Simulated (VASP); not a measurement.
The system is MgZrH4.

```
Mg Zr H
1.0
     4.02047    0.00000    0.00000
     0.00000    4.02047    0.00000
     0.00000    0.00000    4.56418
Mg Zr H
1 1 4
Direct
  0.00000 0.00000 0.00000
  0.00000 0.00000 0.50000
  0.61549 0.00000 0.00000
  0.38451 0.00000 0.00000
  0.00000 0.61549 0.00000
  0.00000 0.38451 0.00000
```

The cell was generated, and may not be a known phase.

- Program: VASP 6.6.1
- Task: relaxation of cell and atoms
- Functional: PBE
- Potentials or basis: VASP PAW PBE potentials, release 64 (Mg, Zr_sv, H)
- Cutoff: 600 eV
- k mesh: 3 × 3 × 3
- Occupations: gaussian, width 0.15 eV
- Spin: no spin polarisation

At the start: pressure 24.5 GPa; volume 12.30 Å³/atom.

Q: How do energy, volume and symmetry change on relaxing?

A: Over 10 steps the energy falls by 677.4 meV/atom and the volume is 23.36 Å³/atom (+90.0 %); space group P4/mmm (No. 123, to 0.1 Å) before and after.

Step by step:
| step | energy change (eV) | largest force (eV/Å) | pressure (GPa) | volume (Å³) |
| --- | --- | --- | --- | --- |
| 1 | 0.0000 | 3.1219 | 24.55 | 73.78 |
| 2 | -2.6147 | 4.6241 | 11.68 | 95.58 |
| 3 | -2.6668 | 3.2549 | 12.01 | 93.20 |
| 4 | -3.7635 | 1.6966 | 0.41 | 125.76 |
| 5 | -3.8045 | 1.2335 | 1.75 | 118.82 |
| 6 | -4.0163 | 0.4513 | 0.43 | 132.74 |
| 7 | -4.0388 | 0.0157 | 0.10 | 139.66 |
| 8 | -4.0388 | 0.0159 | 0.12 | 139.22 |
| 9 | -4.0462 | 0.0175 | 0.14 | 139.46 |
| 10 | -4.0643 | 0.0223 | 0.19 | 140.15 |

Final structure:
```
Mg Zr H
1.0
     4.80914    0.00000    0.00000
     0.00000    4.80914    0.00000
     0.00000    0.00000    6.05996
Mg Zr H
1 1 4
Direct
  0.00000 0.00000 0.00000
  0.00000 0.00000 0.50000
  0.58281 0.00000 0.00000
  0.41719 0.00000 0.00000
  0.00000 0.58281 0.00000
  0.00000 0.41719 0.00000
```

Caveat: the k points lie up to 0.44 Å⁻¹ apart in the final cell; the volume moved by over 15 % at a fixed basis, so the end points are rough.

Cost: the PBE cell relaxation behind this (6 atoms in its input) took 1.8 min on one MPI rank of Intel Xeon 8481C. Launch command: `mpirun -np 1 vasp_std > vasp.out`. The host was shared with other jobs.
